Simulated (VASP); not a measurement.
**Bi: single point with r2SCAN**

The system is Bi.

```
Bi
1.0
     3.02331   -2.73592    0.11493
     3.02331    2.73592    0.11493
    -0.98958    0.00000    2.93119
Bi
2
Cartesian
  3.7333 0.0000 2.5048
  1.3237 0.0000 0.6562
```

* Program: VASP 6.6.1
* Task: single point
* Functional: r2SCAN
* Potentials or basis: VASP PAW PBE potentials, release 64 (Bi_d)
* Cutoff: 520 eV
* k mesh: 6 × 6 × 9
* Occupations: fermi-dirac, width 0.05 eV
* Spin: no spin polarisation

* Pressure: 30.0 GPa
* Band gap on the k mesh: zero (bands 15 and 16 overlap by 6.02 eV)

Levels at points of the mesh, in eV from the Fermi level:
```csv
k point,band 12,band 13,band 14,band 15,band 16,band 17,band 18,band 19
"(0.00, 0.00, 0.00)",-8.80,-4.74,-4.17,2.53,3.49,4.10,5.93,6.41
"(0.50, 0.00, 0.00)",-13.92,-1.40,-1.35,-0.51,-0.47,3.91,5.54,8.89
"(0.50, 0.50, 0.00)",-12.25,-7.59,-7.49,2.93,6.28,8.15,8.85,8.88
```

Run time: 3.4 min on 1 thread of AMD EPYC 9R45 96-Core Processor (Zen 5) (shared host), peak memory 0.18 GiB.

Caveat: the cell stands under pressure; the PAW data sets were made with another functional, which shifts forces and pressure a little; spin-orbit coupling is left out, which moves the levels of the heavy elements.
